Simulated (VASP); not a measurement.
Set up this calculation in VASP 6.6.1, as the native input.

```
Task                   : single point
Functional             : PBE
Potentials or basis    : VASP PAW PBE potentials, release 64 (Si, W_sv, Cl)
Cutoff                 : 520 eV
k mesh                 : 8 × 8 × 1
Occupations            : gaussian, width 0.1 eV
Spin                   : no spin polarisation
Dipole correction      : yes
Further INCAR settings : ALGO = Normal; EDIFF = 1e-06; NBANDS = 34
```

The structure of Si4W2Cl lies in POSCAR:

```
Si4W2Cl
1.0
    3.2290359795      0.0000000000      0.0000000000
    0.0000000000      3.2290359795      0.0000000000
    0.0000000000      0.0000000000     21.9368337387
Si W Cl
4 2 1
Direct
    0.0000000000      0.0000000000      0.1823417202
    0.0000000000      0.0000000000      0.3010024140
    0.5000000000      0.5000000000      0.3590131320
    0.5000000000      0.5000000000      0.4757675544
    0.5000000000      0.5000000000      0.2416720671
    0.0000000000      0.0000000000      0.4178417948
    0.7500000000      1.0000000000      0.5554444286
```

The input as run:

INCAR

```
SYSTEM = Si4W2Cl
ALGO     = Normal         ! electronic algorithm
DIPOL    = 0.5 0.5 0.362
EDIFF    = 1E-6           ! SCF threshold, eV
ENCUT    = 520            ! plane-wave cutoff, eV
GGA      = PE             ! functional
IDIPOL   = 3            
ISIF     = 2              ! what is computed and relaxed
ISMEAR   = 0              ! smearing method
LASPH    = .True.         ! aspherical terms in the spheres
LCHARG   = .False.        ! write CHGCAR
LDIPOL   = .True.       
LREAL    = .False.        ! projectors in reciprocal space
LWAVE    = .False.        ! write WAVECAR
NBANDS   = 34             ! bands
NELM     = 80             ! most SCF steps
PREC     = Accurate       ! precision mode
SIGMA    = 0.1            ! smearing width, eV
```

KPOINTS

```
k-points
0
Gamma
  8 8 1
  0 0 0
```

Potentials or basis: VASP PAW PBE potentials, release 64 (Si, W_sv, Cl).

Command:

```console
$ cat potpaw_PBE.64/Si/POTCAR potpaw_PBE.64/W_sv/POTCAR potpaw_PBE.64/Cl/POTCAR > POTCAR
$ mpirun -np 1 vasp_std > vasp.out
```

It gave:

```json
{
  "Largest force": "0.568 eV/Å",
  "Band gap on the k mesh": "zero (an odd number of electrons rules out a gap without spin polarisation)"
}
```

Caveat: spin-orbit coupling is left out, which moves the levels of the heavy elements; an odd number of electrons without spin polarisation forces a metal; a magnetic or distorted state may lie lower.

It took 10 min on 1 thread of Intel Xeon 8259CL (shared host), peak memory 0.42 GiB.
